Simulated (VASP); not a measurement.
A run of VASP 6.6.1 is set up as follows.

File POSCAR:

```
CdSe
1.0
    0.0000000000      3.0669186769      3.0669186769
    3.0669186769      0.0000000000      3.0669186769
    3.0669186769      3.0669186769      0.0000000000
Cd Se
1 1
Direct
    0.0000000000      0.0000000000      0.0000000000
    0.2500000000      0.2500000000      0.2500000000
```

The input INCAR.step1:

```
SYSTEM = CdSe
  ALGO = Normal
  EDIFF = 1E-5
  ENCUT = 550
  GGA = PE
  GGA_COMPAT = .FALSE.
  ISMEAR = 0
  LASPH = .TRUE.
  LCHARG = .FALSE.
  LREAL = .FALSE.
  LWAVE = .TRUE.
  NBANDS = 16
  NELM = 120
  PREC = Accurate
  SIGMA = 0.02
```

INCAR.step2

```
SYSTEM = CdSe
  ALGO = Normal
  EDIFF = 1E-6
  ENCUT = 550
  GGA_COMPAT = .FALSE.
  ISIF = 2
  ISMEAR = 0
  ISTART = 1
  LASPH = .TRUE.
  LCHARG = .TRUE.
  LELF = .TRUE.
  LMIXTAU = .TRUE.
  LREAL = .FALSE.
  LVHAR = .TRUE.
  LWAVE = .FALSE.
  METAGGA = R2SCAN
  NBANDS = 16
  NELM = 120
  PREC = Accurate
  SIGMA = 0.02
```

Contents of KPOINTS:

```
k-points
0
G
  8 8 8
  0 0 0
```

Potentials or basis: VASP PAW PBE potentials, release 64 (Cd, Se).

Command:

```console
$ cat potpaw_PBE.64/Cd/POTCAR potpaw_PBE.64/Se/POTCAR > POTCAR
$ cp INCAR.step1 INCAR
$ mpirun -np 1 vasp_std > vasp.out
$ cp INCAR.step2 INCAR
$ mpirun -np 1 vasp_std > vasp.out
```

Question: Estimate the pressure.

Answer: 0.2 GPa.

Question: What does it give for the band gap on the k mesh?

Answer: 1.03 eV.

Caveat: the PAW data sets were made with another functional, which shifts forces and pressure a little.

Time and hardware: the r2SCAN single point behind this (2 atoms in its input) took 1.7 min (wall time) on one MPI rank of Intel Xeon 8481C. The host was shared with other jobs, which can slow a run.
